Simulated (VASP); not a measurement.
# In3Ga5N8 (an interface model) in VASP: single point with PBEsol

Aim: the single point of In3Ga5N8 (an interface model) with PBEsol.

Program: VASP 6.6.1. These are calculated values, not measurements. Logs are shortened: lines on timing, memory, paths and dates and some standing lists are left out, and cuts for length are marked.

## (1) The cell of the first run

The cell holds layers of an interface, 16 atoms: a = 3.526 Å, b = 3.526 Å, c = 17.809 Å, α = 90.00°, β = 90.00°, γ = 90.00°.

## (2) Single point, PBEsol

INCAR reads:

```
PREC     = Accurate       # precision mode
ENCUT    = 520            # plane-wave cutoff, eV
EDIFF    = 1E-6           # SCF threshold, eV
ISMEAR   = -1             # smearing method
SIGMA    = 0.05           # smearing width, eV
LREAL    = F              # projectors in reciprocal space
LASPH    = T              # aspherical terms in the spheres
NELM     = 120            # most SCF steps
ALGO     = Normal         # electronic algorithm
ISIF     = 2              # what is computed and relaxed
LWAVE    = F              # write WAVECAR
LCHARG   = F              # write CHGCAR
GGA      = PS             # functional
NBANDS   = 86             # bands
GGA_COMPAT= F
```

KPOINTS reads:

```
regular mesh
0
Gamma
  6 6 1
```

POSCAR reads:

```
In3Ga5N8
1.0
    2.4933920000      2.4933920000      0.0000000000
   -2.4933920000      2.4933920000      0.0000000000
    0.0000000000      0.0000000000     17.8092350000
Ga In N
5 3 8
Direct
    0.0000000000      0.0000000000      0.0000000000
    0.0000000000      0.0000000000      0.2319930000
    0.0000000000      0.0000000000      0.4639870000
    0.5000000000      0.5000000000      0.1159970000
    0.5000000000      0.5000000000      0.3479900000
    0.0000000000      0.0000000000      0.7199890000
    0.5000000000      0.5000000000      0.5799830000
    0.5000000000      0.5000000000      0.8599940000
    0.5000000000      0.0000000000      0.0579980000
    0.5000000000      0.0000000000      0.2899920000
    0.5000000000      0.0000000000      0.5219850000
    0.5000000000      0.0000000000      0.7899920000
    0.0000000000      0.5000000000      0.1739950000
    0.0000000000      0.5000000000      0.4059880000
    0.0000000000      0.5000000000      0.6499860000
    0.0000000000      0.5000000000      0.9299970000
```

Potentials or basis: VASP PAW PBE potentials, release 64 (Ga_d, In_d, N).

Launch:

```bash
$ cat potpaw_PBE.64/Ga_d/POTCAR potpaw_PBE.64/In_d/POTCAR potpaw_PBE.64/N/POTCAR > POTCAR
$ mpirun -np 1 vasp_std > vasp.out
```

OUTCAR:

```text
PREC = Accurate
   ENCUT = 520
   EDIFF = 1E-6
   ISMEAR = -1
   LREAL = F
   LASPH = T
   NELM = 120
   ISIF = 2
   GGA = PS

 ion  position               nearest neighbor table
   1  0.000  0.000  0.000-   9 2.04   9 2.04  16 2.16  16 2.16
   2  0.000  0.000  0.232-  13 2.04  13 2.04  10 2.04  10 2.04
   3  0.000  0.000  0.464-  11 2.04  11 2.04  14 2.04  14 2.04   7 3.24   7 3.24   7 3.24   7 3.24

   4  0.500  0.500  0.116-  13 2.04  13 2.04   9 2.04   9 2.04
   5  0.500  0.500  0.348-  14 2.04  14 2.04  10 2.04  10 2.04
   6  0.000  0.000  0.720-  12 2.16  15 2.16  15 2.16  12 2.16   8 3.53   8 3.53   8 3.53   8 3.53
                             7 3.53   7 3.53   7 3.53   7 3.53
   7  0.500  0.500  0.580-  11 2.04  11 2.04  15 2.16  15 2.16   3 3.24   3 3.24   3 3.24   3 3.24
                             6 3.53   6 3.53   6 3.53   6 3.53
   8  0.500  0.500  0.860-  12 2.16  12 2.16  16 2.16  16 2.16   6 3.53   6 3.53   6 3.53   6 3.53

   9  0.500  0.000  0.058-   1 2.04   1 2.04   4 2.04   4 2.04
  10  0.500  0.000  0.290-   5 2.04   5 2.04   2 2.04   2 2.04
  11  0.500  0.000  0.522-   3 2.04   7 2.04   7 2.04   3 2.04
  12  0.500  0.000  0.790-   8 2.16   8 2.16   6 2.16   6 2.16
  13  0.000  0.500  0.174-   4 2.04   4 2.04   2 2.04   2 2.04
  14  0.000  0.500  0.406-   5 2.04   5 2.04   3 2.04   3 2.04
  15  0.000  0.500  0.650-   6 2.16   7 2.16   6 2.16   7 2.16
  16  0.000  0.500  0.930-   1 2.16   8 2.16   1 2.16   8 2.16

  LATTYP: Found a simple tetragonal cell.
 ALAT       =     3.5261887827
 C/A-ratio  =     5.0505619799

  Lattice vectors:

 A1 = (   2.4933920000,   2.4933920000,   0.0000000000)
 A2 = (  -2.4933920000,   2.4933920000,   0.0000000000)
 A3 = (   0.0000000000,   0.0000000000,  17.8092350000)

Analysis of symmetry for initial positions (statically):
=====================================================================
 Subroutine PRICEL returns:
 Original cell was already a primitive cell.

 Routine SETGRP: Setting up the symmetry group for a
 simple tetragonal supercell.

 Subroutine GETGRP returns: Found  4 space group operations
 (whereof  4 operations were pure point group operations)
 out of a pool of 16 trial point group operations.

The static configuration has the point symmetry C_2v.

Analysis of symmetry for dynamics (positions and initial velocities):
=====================================================================
 Subroutine PRICEL returns:
 Original cell was already a primitive cell.

 Routine SETGRP: Setting up the symmetry group for a
 simple tetragonal supercell.

 Subroutine GETGRP returns: Found  4 space group operations
 (whereof  4 operations were pure point group operations)
 out of a pool of 16 trial point group operations.

The dynamic configuration has the point symmetry C_2v.

 Subroutine INISYM returns: Found  4 space group operations
 (whereof  4 operations are pure point group operations),
 and found     1 'primitive' translations

----------------------------------------------------------------------------------------

                                     Primitive cell

  volume of cell :     221.4402

  direct lattice vectors                    reciprocal lattice vectors
     2.493392000  2.493392000  0.000000000     0.200530041  0.200530041  0.000000000
    -2.493392000  2.493392000  0.000000000    -0.200530041  0.200530041  0.000000000
     0.000000000  0.000000000 17.809235000     0.000000000  0.000000000  0.056150643

  length of vectors
     3.526188783  3.526188783 17.809235000     0.283592304  0.283592304  0.056150643

  position of ions in fractional coordinates (direct lattice)
     0.000000000  0.000000000  0.000000000
     0.000000000  0.000000000  0.231993000
     0.000000000  0.000000000  0.463987000
     0.500000000  0.500000000  0.115997000
     0.500000000  0.500000000  0.347990000
     0.000000000  0.000000000  0.719989000
[... 8 lines left out ...]
     0.000000000  0.500000000  0.649986000
     0.000000000  0.500000000  0.929997000

  ion indices of the primitive-cell ions
   primitive index   ion index
                 1           1
                 2           2
                 3           3
                 4           4
                 5           5
                 6           6
[... 8 lines left out ...]
                15          15
                16          16

----------------------------------------------------------------------------------------

 KPOINTS: regular mesh

Automatic generation of k-mesh.
 Grid dimensions read from file:
 generate k-points for:    6    6    1

 Generating k-lattice:

  Cartesian coordinates                     Fractional coordinates (reciprocal lattice)
     0.033421674  0.033421674  0.000000000     0.166666667  0.000000000  0.000000000
    -0.033421674  0.033421674  0.000000000     0.000000000  0.166666667  0.000000000
     0.000000000  0.000000000  0.056150643     0.000000000  0.000000000  1.000000000

  Length of vectors
     0.047265384  0.047265384  0.056150643

  Shift w.r.t. Gamma in fractional coordinates (k-lattice)
     0.000000000  0.000000000  0.000000000

 Subroutine IBZKPT returns following result:
 ===========================================

 Found     16 irreducible k-points:

 Following reciprocal coordinates:
            Coordinates               Weight
  0.000000  0.000000  0.000000      1.000000
  0.166667  0.000000  0.000000      2.000000
  0.000000  0.166667  0.000000      2.000000
  0.333333  0.000000  0.000000      2.000000
  0.000000  0.333333  0.000000      2.000000
  0.500000  0.000000  0.000000      1.000000
[... 8 lines left out ...]
 -0.333333  0.500000  0.000000      2.000000
  0.500000  0.500000  0.000000      1.000000
   k-points           NKPTS =     16   k-points in BZ     NKDIM =     16   number of bands    NBANDS=     86
   number of dos      NEDOS =    301   number of ions     NIONS =     16
   total plane-waves  NPLWV = 109760
   dimension x,y,z NGX =    28 NGY =   28 NGZ =  140
   dimension x,y,z NGXF=    56 NGYF=   56 NGZF=  280
   ions per type =               5   3   8
   NGX,Y,Z   is equivalent  to a cutoff of  13.20, 13.20, 13.07 a.u.
   NGXF,Y,Z  is equivalent  to a cutoff of  26.40, 26.40, 26.14 a.u.
 SYSTEM =  unknown system
   PREC   = accura    normal or accurate (medium, high low for compatibility)
   ISTART =      0    job   : 0-new  1-cont  2-samecut
   ICHARG =      2    charge: 1-file 2-atom 10-const
   ISPIN  =      1    spin polarized calculation?
   LNONCOLLINEAR =      F non collinear calculations
   LSORBIT =      F    spin-orbit coupling
   LASPH  =      T    aspherical Exc in radial PAW
   ENCUT  =  520.0 eV  38.22 Ry    6.18 a.u.   6.56  6.56 33.11*2*pi/ulx,y,z
   NELM   =    120;   NELMIN=  2; NELMDL= -5     # of ELM steps
   EDIFF  = 0.1E-05   stopping-criterion for ELM
   LREAL  =      F    real-space projection
   EDIFFG = 0.1E-04   stopping-criterion for IOM
   NSW    =      0    number of steps for IOM
   IBRION =     -1    ionic relax: 0-MD 1-quasi-New 2-CG
   NFREE  =      0    steps in history (QN), initial steepest desc. (CG)
   ISIF   =      2    stress and relaxation
   ISYM   =      2    0-nonsym 1-usesym 2-fastsym
   POTIM  = 0.5000    time-step for ionic-motion
   TEBEG  =    0.0;   TEEND  =   0.0 temperature during run
   PSTRESS=    0.0 pullay stress
   NELECT =     144.0000    total number of electrons
   NUPDOWN=      -1.0000    fix difference up-down
   EMIN   =  10.00;   EMAX   =-10.00  energy-range for DOS
   EFERMI =   0.00;   METHOD = LEGACY
   ISMEAR =    -1;   SIGMA  =   0.05  broadening in eV -4-tet -1-fermi 0-gaus
   EFERMI_NEDOS =   21; number of points for ismear=-14 and -15
   IALGO  =     38    algorithm
   IMIX   =      4    mixing-type and parameters
     AMIX     =   0.40;   BMIX     =  1.00
     AMIX_MAG =   1.60;   BMIX_MAG =  1.00
  volume/ion in A,a.u.               =      13.84        93.40
  Fermi-wavevector in a.u.,A,eV,Ry     =   1.418329  2.680252 27.370243  2.011656
  Thomas-Fermi vector in A             =   2.539466
   LORBIT       =      0    0 simple, 1 ext, 2 COOP (PROOUT), +10 PAW based schemes
   GGA     = PS    functional components
   LHFCALC =     F    Hartree Fock is set to
   AEXX    =    0.0000 exact exchange contribution
   IVDW    =     0    specifies the selected vdW correction
   LEPSILON=     F    determine dielectric tensor
   LRPA    =     F    only Hartree local field effects (RPA)
 non-spin polarized calculation
  energy-cutoff  :      520.00
  volume of cell :      221.44
 maximum number of plane-waves:      6027
 NGX is ok and might be reduce to    28
   NGX = 13   NGY = 13   NGZ = 67

 number of electron     144.0000091 magnetization

 Free energy of the ion-electron system (eV)
  ---------------------------------------------------
  ext. energy  EPLUGINS =         0.00000000
  ---------------------------------------------------
  free energy    TOTEN  =       -97.86795167 eV

  energy without entropy =      -97.86043454  energy(sigma->0) =      -97.86419310

 E-fermi :   5.3148     XC(G=0): -11.1654

 val. band max:        5.2871432537   @ k =   0.0000   0.0000   0.0000
 cond. band min:       6.7540939071   @ k =   0.1667   0.0000   0.0000
 fundamental gap:      1.4669506533
 Fermi energy:         5.3147595882

 k-point     1 :       0.0000    0.0000    0.0000
  band No.  band energies     occupation
      1     -10.3718      2.00000
      2     -10.1449      2.00000
      3      -9.9202      2.00000
      4      -9.7823      2.00000
      5      -9.7317      2.00000
      6      -9.2904      2.00000
[... 76 lines left out ...]
     83      10.1476      0.00000
     84      11.1198      0.00000

 k-point     2 :       0.1667    0.0000    0.0000
  band No.  band energies     occupation
      1     -10.2859      2.00000
      2     -10.0552      2.00000
      3      -9.8805      2.00000
      4      -9.7678      2.00000
      5      -9.7204      2.00000
      6      -9.2908      2.00000
[... 1207 lines left out ...]
     83      11.4248      0.00000
     84      11.5196      0.00000

 k-point    16 :       0.5000    0.5000    0.0000
  band No.  band energies     occupation
      1     -10.0269      2.00000
      2      -9.7167      2.00000
      3      -9.6836      2.00000
      4      -9.6730      2.00000
      5      -9.6258      2.00000
      6      -9.3641      2.00000
[... 76 lines left out ...]
     83      11.4679      0.00000
     84      11.6534      0.00000
 [bands above 84 left out]

------------------------ aborting loop because EDIFF is reached ----------------------------------------

  FORCE on cell =-STRESS in cart. coord.  units (eV):
  Direction    XX          YY          ZZ          XY          YZ          ZX
  --------------------------------------------------------------------------------------
  -------------------------------------------------------------------------------------
  Total      -17.8505817    -17.8505817     -5.6379192     -1.5413729      0.0000000      0.0000000
  in kB     -129.1536164   -129.1536164    -40.7918166    -11.1522354      0.0000000      0.0000000
  external PRESSURE =     -99.6996831 kB  Pullay stress =       0.0000000 kB

 VOLUME and BASIS-vectors are now :
 -----------------------------------------------------------------------------
  energy-cutoff  :      520.00
  volume of cell :      221.44
      direct lattice vectors                 reciprocal lattice vectors
     2.493392000  2.493392000  0.000000000     0.200530041  0.200530041  0.000000000
    -2.493392000  2.493392000  0.000000000    -0.200530041  0.200530041  0.000000000
     0.000000000  0.000000000 17.809235000     0.000000000  0.000000000  0.056150643

 POSITION                                       TOTAL-FORCE (eV/Angst)
 -----------------------------------------------------------------------------------
      0.00000      0.00000      0.00000         0.000000      0.000000     -1.545666
      0.00000      0.00000      4.13162         0.000000      0.000000     -0.014801
      0.00000      0.00000      8.26325         0.000000      0.000000     -0.340086
      0.00000      2.49339      2.06582         0.000000      0.000000     -0.002504
      0.00000      2.49339      6.19744         0.000000      0.000000     -0.023211
      0.00000      0.00000     12.82245         0.000000      0.000000     -0.045809
[... 8 lines left out ...]
     -1.24670      1.24670     11.57575         0.000000      0.000000      0.079050
     -1.24670      1.24670     16.56254         0.000000      0.000000      1.799626
 -----------------------------------------------------------------------------------
    total drift:                               -0.000000      0.000000      0.000123

  FREE ENERGIE OF THE ION-ELECTRON SYSTEM (eV)
  ---------------------------------------------------
  free  energy   TOTEN  =       -97.8679516691 eV

  energy  without entropy=      -97.8604345351  energy(sigma->0) =      -97.86419310
```

Wall time 10 min (1 thread of AMD EPYC 9755, shared host); peak memory 0.42 GiB.

Results:

- Free energy: -97.8680 eV
- Pressure: -10.0 GPa
- Largest force: 2.340 eV/Å
- Band gap on the k mesh: 0.04 eV

Forces on the atoms (eV/Å):
```
Ga   0.000  0.000 -1.546
Ga   0.000  0.000 -0.015
Ga   0.000  0.000 -0.340
Ga   0.000  0.000 -0.003
Ga   0.000  0.000 -0.023
In   0.000  0.000 -0.046
In   0.000  0.000  2.019
In   0.000  0.000  0.315
N    0.000  0.000  0.032
N    0.000  0.000  0.016
N    0.000  0.000 -2.340
N    0.000  0.000  0.010
N    0.000  0.000  0.001
N    0.000  0.000  0.040
N    0.000  0.000  0.079
N    0.000  0.000  1.800
```

Levels at points of the mesh, in eV from the valence-band top:
```
           k point  band 69  band 70  band 71  band 72  band 73  band 74  band 75  band 76
(0.00, 0.00, 0.00)    -0.64    -0.04    -0.03     0.00     0.04     1.95     1.99     2.47
(0.50, 0.00, 0.00)    -0.86    -0.72    -0.67    -0.66     2.76     2.88     3.45     3.67
(0.00, 0.50, 0.00)    -0.75    -0.69    -0.68    -0.58     2.58     2.91     3.18     3.67
(0.50, 0.50, 0.00)    -2.31    -2.23    -2.15    -2.11     2.80     3.22     3.98     4.26
```

Caveat: the smearing spreads over this small gap; semilocal functionals underestimate gaps, and a narrow one can read as zero; the PAW data sets were made with another functional, which shifts forces and pressure a little; spin-orbit coupling is left out, which moves the levels of the heavy elements.

The gap in the log of VASP goes by the Fermi energy; the results here count the filled bands.